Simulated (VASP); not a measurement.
# Mg5SiN2 (P6/mmm) in VASP: a series of runs

Runs on Mg5SiN2. Level: PBE. Tasks: relaxation of cell and atoms, single point.

All numbers are computed with VASP 6.6.1; they aren't measurements. Logs are shortened: lines on timing, memory, paths and dates and some standing lists are left out, and cuts for length are marked.

**1. The cell of the first run**

It takes space group P6/mmm (No. 191, hexagonal). Conventional cell: a = 3.904 Å, b = 3.904 Å, c = 9.847 Å, α = 90.00°, β = 90.00°, γ = 120.00°. Within 3.1 Å of Mg (site symmetry 3m) lie 3 Mg at 2.25 Å and 3 Si at 2.91 Å and 1 N at 3.08 Å. Within 3.0 Å of Mg (site symmetry 6/mmm) lie 6 N at 2.25 Å. Within 4.0 Å of Si (site symmetry 6/mmm) lie 12 Mg at 2.91 Å and 6 Si at 3.90 Å. N (site symmetry -6m2) has 5 Mg at 2.25 to 3.08 Å and 3 N at 2.25 Å within 3.1 Å.

The cell was generated, and may not be a known phase.

**2. Relaxation of cell and atoms, PBE**

File INCAR:

```
PREC = Accurate
ENCUT = 600
EDIFF = 1E-7
ISMEAR = 0
SIGMA = 0.15
LREAL = False
LASPH = True
NELM = 120
ALGO = Normal
ISIF = 3
LWAVE = False
LCHARG = False
GGA = PE
IBRION = 2
NSW = 36
EDIFFG = -0.08
GGA_COMPAT = False
NELMIN = 4
```

File KPOINTS:

```
regular mesh
0
Gamma
  4 4 2
```

File POSCAR:

```
Mg5SiN2
1.0
    3.9039341600      0.0000000000      0.0000000000
   -1.9519670800      3.3809061600      0.0000000000
    0.0000000000      0.0000000000      9.8471919100
Mg Si N
5 1 2
Direct
    0.3333333300      0.6666666700      0.6874733400
    0.3333333300      0.6666666700      0.3125266600
    0.6666666700      0.3333333300      0.3125266600
    0.6666666700      0.3333333300      0.6874733400
    0.0000000000      0.0000000000      0.0000000000
    0.0000000000      0.0000000000      0.5000000000
    0.3333333300      0.6666666700      0.0000000000
    0.6666666700      0.3333333300      0.0000000000
```

Potentials or basis: VASP PAW PBE potentials, release 64 (Mg, Si, N).

Started as:

```
cat potpaw_PBE.64/Mg/POTCAR potpaw_PBE.64/Si/POTCAR potpaw_PBE.64/N/POTCAR > POTCAR
mpirun -np 1 vasp_std > vasp.out
```

OUTCAR:

```text
PREC = Accurate
   ENCUT = 600
   EDIFF = 1E-7
   ISMEAR = 0
   LREAL = False
   LASPH = True
   NELM = 120
   ISIF = 3
   GGA = PE
   IBRION = 2
   NSW = 36
   EDIFFG = -0.08
   NELMIN = 4

 ion  position               nearest neighbor table
   1  0.333  0.667  0.687-   4 2.25   4 2.25   4 2.25   6 2.91   6 2.91   6 2.91
   2  0.333  0.667  0.313-   3 2.25   3 2.25   3 2.25   6 2.91   6 2.91   6 2.91
   3  0.667  0.333  0.313-   2 2.25   2 2.25   2 2.25   6 2.91   6 2.91   6 2.91
   4  0.667  0.333  0.687-   1 2.25   1 2.25   1 2.25   6 2.91   6 2.91   6 2.91
   5  0.000  0.000  0.000-   7 2.25   8 2.25   8 2.25   7 2.25   8 2.25   7 2.25
   6  0.000  0.000  0.500-   1 2.91   2 2.91   3 2.91   4 2.91   3 2.91   4 2.91   1 2.91   2 2.91
                             3 2.91   4 2.91   1 2.91   2 2.91
   7  0.333  0.667  0.000-   5 2.25   5 2.25   5 2.25
   8  0.667  0.333  0.000-   5 2.25   5 2.25   5 2.25

  LATTYP: Found a hexagonal cell.
 ALAT       =     3.9039341600
 C/A-ratio  =     2.5223765326

  Lattice vectors:

 A1 = (   3.9039341600,   0.0000000000,   0.0000000000)
 A2 = (  -1.9519670800,   3.3809061600,   0.0000000000)
 A3 = (   0.0000000000,   0.0000000000,   9.8471919100)

Analysis of symmetry for initial positions (statically):
=====================================================================
 Subroutine PRICEL returns:
 Original cell was already a primitive cell.

 Routine SETGRP: Setting up the symmetry group for a
 hexagonal supercell.

 Subroutine GETGRP returns: Found 24 space group operations
 (whereof 24 operations were pure point group operations)
 out of a pool of 24 trial point group operations.

The static configuration has the point symmetry D_6h.

Analysis of symmetry for dynamics (positions and initial velocities):
=====================================================================
 Subroutine PRICEL returns:
 Original cell was already a primitive cell.

 Routine SETGRP: Setting up the symmetry group for a
 hexagonal supercell.

 Subroutine GETGRP returns: Found 24 space group operations
 (whereof 24 operations were pure point group operations)
 out of a pool of 24 trial point group operations.

The dynamic configuration has the point symmetry D_6h.

 Subroutine INISYM returns: Found 24 space group operations
 (whereof 24 operations are pure point group operations),
 and found     1 'primitive' translations

----------------------------------------------------------------------------------------

                                     Primitive cell

  volume of cell :     129.9715

  direct lattice vectors                    reciprocal lattice vectors
     3.903934160  0.000000000  0.000000000     0.256151861  0.147889346  0.000000000
    -1.951967080  3.380906160  0.000000000     0.000000000  0.295778691  0.000000000
     0.000000000  0.000000000  9.847191910     0.000000000  0.000000000  0.101551794

  length of vectors
     3.903934160  3.903934162  9.847191910     0.295778692  0.295778691  0.101551794

  position of ions in fractional coordinates (direct lattice)
     0.333333330  0.666666670  0.687473340
     0.333333330  0.666666670  0.312526660
     0.666666670  0.333333330  0.312526660
     0.666666670  0.333333330  0.687473340
     0.000000000  0.000000000  0.000000000
     0.000000000  0.000000000  0.500000000
     0.333333330  0.666666670  0.000000000
     0.666666670  0.333333330  0.000000000

  ion indices of the primitive-cell ions
   primitive index   ion index
                 1           1
                 2           2
                 3           3
                 4           4
                 5           5
                 6           6
                 7           7
                 8           8

----------------------------------------------------------------------------------------

 KPOINTS: regular mesh

Automatic generation of k-mesh.
 Grid dimensions read from file:
 generate k-points for:    4    4    2

 Generating k-lattice:

  Cartesian coordinates                     Fractional coordinates (reciprocal lattice)
     0.064037965  0.036972336  0.000000000     0.250000000 -0.000000000  0.000000000
     0.000000000  0.073944673  0.000000000     0.000000000  0.250000000  0.000000000
     0.000000000  0.000000000  0.050775897     0.000000000  0.000000000  0.500000000

  Length of vectors
     0.073944673  0.073944673  0.050775897

  Shift w.r.t. Gamma in fractional coordinates (k-lattice)
     0.000000000  0.000000000  0.000000000

 Subroutine IBZKPT returns following result:
 ===========================================

 Found      8 irreducible k-points:

 Following reciprocal coordinates:
            Coordinates               Weight
  0.000000  0.000000  0.000000      1.000000
  0.250000  0.000000  0.000000      6.000000
  0.500000  0.000000  0.000000      3.000000
  0.250000  0.250000  0.000000      6.000000
  0.000000  0.000000  0.500000      1.000000
  0.250000  0.000000  0.500000      6.000000
  0.500000  0.000000  0.500000      3.000000
  0.250000  0.250000  0.500000      6.000000
   k-points           NKPTS =      8   k-points in BZ     NKDIM =      8   number of bands    NBANDS=     17
   number of dos      NEDOS =    301   number of ions     NIONS =      8
   total plane-waves  NPLWV =  81920
   dimension x,y,z NGX =    32 NGY =   32 NGZ =   80
   dimension x,y,z NGXF=    64 NGYF=   64 NGZF=  160
   ions per type =               5   1   2
   NGX,Y,Z   is equivalent  to a cutoff of  13.63, 13.63, 13.51 a.u.
   NGXF,Y,Z  is equivalent  to a cutoff of  27.25, 27.25, 27.01 a.u.
 SYSTEM =  unknown system
   PREC   = accura    normal or accurate (medium, high low for compatibility)
   ISTART =      0    job   : 0-new  1-cont  2-samecut
   ICHARG =      2    charge: 1-file 2-atom 10-const
   ISPIN  =      1    spin polarized calculation?
   LNONCOLLINEAR =      F non collinear calculations
   LSORBIT =      F    spin-orbit coupling
   LASPH  =      T    aspherical Exc in radial PAW
   ENCUT  =  600.0 eV  44.10 Ry    6.64 a.u.   7.80  7.80 19.67*2*pi/ulx,y,z
   NELM   =    120;   NELMIN=  4; NELMDL= -5     # of ELM steps
   EDIFF  = 0.1E-06   stopping-criterion for ELM
   LREAL  =      F    real-space projection
   EDIFFG = -.8E-01   stopping-criterion for IOM
   NSW    =     36    number of steps for IOM
   IBRION =      2    ionic relax: 0-MD 1-quasi-New 2-CG
   NFREE  =      1    steps in history (QN), initial steepest desc. (CG)
   ISIF   =      3    stress and relaxation
   ISYM   =      2    0-nonsym 1-usesym 2-fastsym
   POTIM  = 0.5000    time-step for ionic-motion
   TEBEG  =    0.0;   TEEND  =   0.0 temperature during run
   PSTRESS=    0.0 pullay stress
   NELECT =      24.0000    total number of electrons
   NUPDOWN=      -1.0000    fix difference up-down
   EMIN   =  10.00;   EMAX   =-10.00  energy-range for DOS
   EFERMI =   0.00;   METHOD = LEGACY
   ISMEAR =     0;   SIGMA  =   0.15  broadening in eV -4-tet -1-fermi 0-gaus
   EFERMI_NEDOS =   21; number of points for ismear=-14 and -15
   IALGO  =     38    algorithm
   IMIX   =      4    mixing-type and parameters
     AMIX     =   0.40;   BMIX     =  1.00
     AMIX_MAG =   1.60;   BMIX_MAG =  1.00
  volume/ion in A,a.u.               =      16.25       109.64
  Fermi-wavevector in a.u.,A,eV,Ry     =   0.932243  1.761684 11.824517  0.869077
  Thomas-Fermi vector in A             =   2.058821
   LORBIT       =      0    0 simple, 1 ext, 2 COOP (PROOUT), +10 PAW based schemes
   GGA     = PE    functional components
   LHFCALC =     F    Hartree Fock is set to
   AEXX    =    0.0000 exact exchange contribution
   IVDW    =     0    specifies the selected vdW correction
   LEPSILON=     F    determine dielectric tensor
   LRPA    =     F    only Hartree local field effects (RPA)
 conjugate gradient relaxation of ions
 non-spin polarized calculation
 Gauss-broadening in eV      SIGMA  =   0.15
  energy-cutoff  :      600.00
  volume of cell :      129.97
 maximum number of plane-waves:      4377
 NGX is ok and might be reduce to    32

--------------------------------------- Ionic step        1  -------------------------------------------

 number of electron      24.0000000 magnetization

 Free energy of the ion-electron system (eV)
  ---------------------------------------------------
  ext. energy  EPLUGINS =         0.00000000
  ---------------------------------------------------
  free energy    TOTEN  =       -17.64170213 eV

  energy without entropy =      -17.55664495  energy(sigma->0) =      -17.59917354

------------------------ aborting loop because EDIFF is reached ----------------------------------------

  FORCE on cell =-STRESS in cart. coord.  units (eV):
  Direction    XX          YY          ZZ          XY          YZ          ZX
  --------------------------------------------------------------------------------------
  -------------------------------------------------------------------------------------
  Total       21.4174802     21.4174802    -10.1389566      0.0000000      0.0000000      0.0000000
  in kB      264.0164287    264.0164292   -124.9844098      0.0000000      0.0000000      0.0000000
  external PRESSURE =     134.3494827 kB  Pullay stress =       0.0000000 kB
[... 107 lines left out ...]
  FREE ENERGIE OF THE ION-ELECTRON SYSTEM (eV)
  ---------------------------------------------------
  free  energy   TOTEN  =       -21.7001901885 eV

  energy  without entropy=      -21.6534639999  energy(sigma->0) =      -21.67682709

 E-fermi :   7.2955     XC(G=0): -10.6651

 val. band max:        7.2408278662   @ k =   0.2500   0.0000   0.0000
 cond. band min:       7.3671974771   @ k =   0.2500   0.2500   0.0000
 fundamental gap:      0.1263696109
 Fermi energy:         7.2954814314

 k-point     1 :       0.0000    0.0000    0.0000
  band No.  band energies     occupation
      1      -7.3443      2.00000
      2      -5.6590      2.00000
      3      -2.0046      2.00000
      4       0.8400      2.00000
      5       0.8400      2.00000
      6       1.9958      2.00000
[... 137 lines left out ...]
      4       0.0673      2.00000
      5       1.4169      2.00000
      6       1.4348      2.00000
[... 9 lines left out ...]
     16      10.1058      0.00000
     17      11.1569      0.00000

 E-fermi :   4.2249     XC(G=0):  -9.7053

 val. band max:        4.0200856495   @ k =   0.2500   0.0000   0.0000
 cond. band min:       4.2633454487   @ k =   0.5000   0.0000   0.0000
 fundamental gap:      0.2432597992
 Fermi energy:         4.2248897953

 k-point     1 :       0.0000    0.0000    0.0000
  band No.  band energies     occupation
      1      -9.5992      2.00000
      2      -7.8571      2.00000
      3      -4.2855      2.00000
      4      -0.7394      2.00000
      5       1.1951      2.00000
      6       1.1951      2.00000
[... 137 lines left out ...]
      4      -0.8738      2.00000
      5      -0.5787      2.00000
      6       0.0018      2.00000
[... 9 lines left out ...]
     16       7.0240      0.00000
     17       7.5672      0.00000

[... ionic steps 4 to 10 ...]

--------------------------------------- Ionic step       11  -------------------------------------------

 number of electron      24.0000001 magnetization

------------------------ aborting loop because EDIFF is reached ----------------------------------------
[... 79 lines left out ...]
--------------------------------------- Ionic step       13  -------------------------------------------

 number of electron      24.0000000 magnetization

 Free energy of the ion-electron system (eV)
  ---------------------------------------------------
  ext. energy  EPLUGINS =         0.00000000
  ---------------------------------------------------
  free energy    TOTEN  =       -26.56412556 eV

  energy without entropy =      -26.54145143  energy(sigma->0) =      -26.55278849

 E-fermi :   3.7422     XC(G=0):  -9.4023

 val. band max:        3.7206890755   @ k =   0.2500   0.0000   0.5000
 cond. band min:       4.0245856654   @ k =   0.5000   0.0000   0.0000
 fundamental gap:      0.3038965899
 Fermi energy:         3.7422103396

 k-point     1 :       0.0000    0.0000    0.0000
  band No.  band energies     occupation
      1      -9.9241      2.00000
      2      -8.1631      2.00000
      3      -4.7885      2.00000
      4      -1.5666      2.00000
      5       1.0280      2.00000
      6       1.0280      2.00000
[... 184 lines left out ...]
  FREE ENERGIE OF THE ION-ELECTRON SYSTEM (eV)
  ---------------------------------------------------
  free  energy   TOTEN  =       -26.5641255571 eV

  energy  without entropy=      -26.5414514317  energy(sigma->0) =      -26.55278849

 reached required accuracy - stopping structural energy minimisation
```

Wall time 7.1 min (1 thread of Intel Xeon (Emerald Rapids), shared host); peak memory 0.3 GiB.

Results:

```yaml
Free_energy: -26.5641 eV
Relaxed_volume: 16.52 Å³/atom
Relaxed_cell: a = 4.786 Å, b = 4.786 Å, c = 6.664 Å, α = 90.00°, β = 90.00°, γ = 120.00°
Space_group_after_relaxing_to_0.1_Å: P6/mmm (No. 191)
Pressure_after_relaxing: -0.3 GPa
Largest_force_after_relaxing: 0.040 eV/Å
Band_gap_on_the_k_mesh: zero (bands 12 and 13 overlap by 0.78 eV)
```

Forces in eV/Å, atoms in the order of the input:
```
Mg   0.000  0.000  0.040
Mg   0.000  0.000 -0.040
Mg   0.000  0.000 -0.040
Mg   0.000  0.000  0.040
Mg   0.000  0.000  0.000
Si   0.000  0.000  0.000
N    0.000  0.000  0.000
N    0.000  0.000  0.000
```

Final structure:
```
CELL_PARAMETERS angstrom
4.78595 0.00000 0.00000
-2.39297 4.14475 0.00000
0.00000 0.00000 6.66422
ATOMIC_POSITIONS crystal
Mg 0.33333 0.66667 0.70589
Mg 0.33333 0.66667 0.29411
Mg 0.66667 0.33333 0.29411
Mg 0.66667 0.33333 0.70589
Mg 0.00000 0.00000 0.00000
Si 0.00000 0.00000 0.50000
N 0.33333 0.66667 0.00000
N 0.66667 0.33333 0.00000
```

Caveat: the k points lie up to 0.47 Å⁻¹ apart in the final cell, too coarse for converged energies and pressures of a metal; a cell axis changed by over 15 % at a fixed basis, so the end point is rough; the relaxation stopped at a loose force limit of 0.08 eV/Å, so its end isn't a converged minimum.

(Continued in part 2 of 2.)

The gap in the log of VASP goes by the Fermi energy; the results here count the filled bands.